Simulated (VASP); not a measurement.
# IrS: single point with PBE

IrS:

```
CELL_PARAMETERS angstrom
0.00000 2.63649 2.63649
2.63649 0.00000 2.63649
2.63649 2.63649 0.00000
ATOMIC_POSITIONS crystal
Ir 0.02276 0.02276 0.97724
S 0.25000 0.25000 0.25000
```

This cell differs from its parent crystal: atom 1 (Ir) moved 0.12 Å along z.

```
Program             : VASP 6.6.1
Task                : single point
Functional          : PBE
Potentials or basis : VASP PAW PBE potentials, release 64 (Ir, S)
Cutoff              : 520 eV
k mesh              : 10 × 10 × 10
Occupations         : gaussian, width 0.05 eV
Spin                : no spin polarisation
```

```
Pressure               : 1.8 GPa
Largest force          : 1.332 eV/Å
Band gap on the k mesh : zero (an odd number of electrons rules out a gap without spin polarisation)
```

Forces in eV/Å, atoms in the order of the input:
```
Ir   0.000  0.000 -1.332
S    0.000  0.000  1.332
```

Stress tensor (GPa, compression positive):
```
2.37 6.52 0.00
6.52 2.37 0.00
0.00 0.00 0.55
```

Levels at points of the mesh, in eV from the Fermi level:
| k point | band 4 | band 5 | band 6 | band 7 | band 8 | band 9 | band 10 | band 11 |
| --- | --- | --- | --- | --- | --- | --- | --- | --- |
| (0.00, 0.00, 0.00) | -6.58 | -2.92 | -2.85 | 0.81 | 2.45 | 3.17 | 3.43 | 6.83 |
| (0.50, 0.00, 0.00) | -6.59 | -2.65 | -2.40 | -1.97 | 1.02 | 1.29 | 3.12 | 8.10 |
| (0.00, 0.00, 0.50) | -6.17 | -2.84 | -2.51 | -2.47 | 0.31 | 0.70 | 3.36 | 8.21 |
| (0.50, 0.50, 0.00) | -5.08 | -3.34 | -2.30 | -2.07 | -1.47 | -0.86 | 5.67 | 6.35 |
| (0.00, 0.50, 0.50) | -5.43 | -3.34 | -2.28 | -2.09 | -1.22 | -1.13 | 5.64 | 6.30 |

Run time: 35 s on 1 thread of Intel(R) Xeon(R) 6975P-C (Granite Rapids) (shared host), peak memory 0.22 GiB.

Caveat: the cell differs from its parent crystal (atom 1 (Ir) moved 0.12 Å along z); spin-orbit coupling is left out, which moves the levels of the heavy elements; forces of over 1 eV/Å act on the atoms, so gaps and moduli don't describe the material at rest.
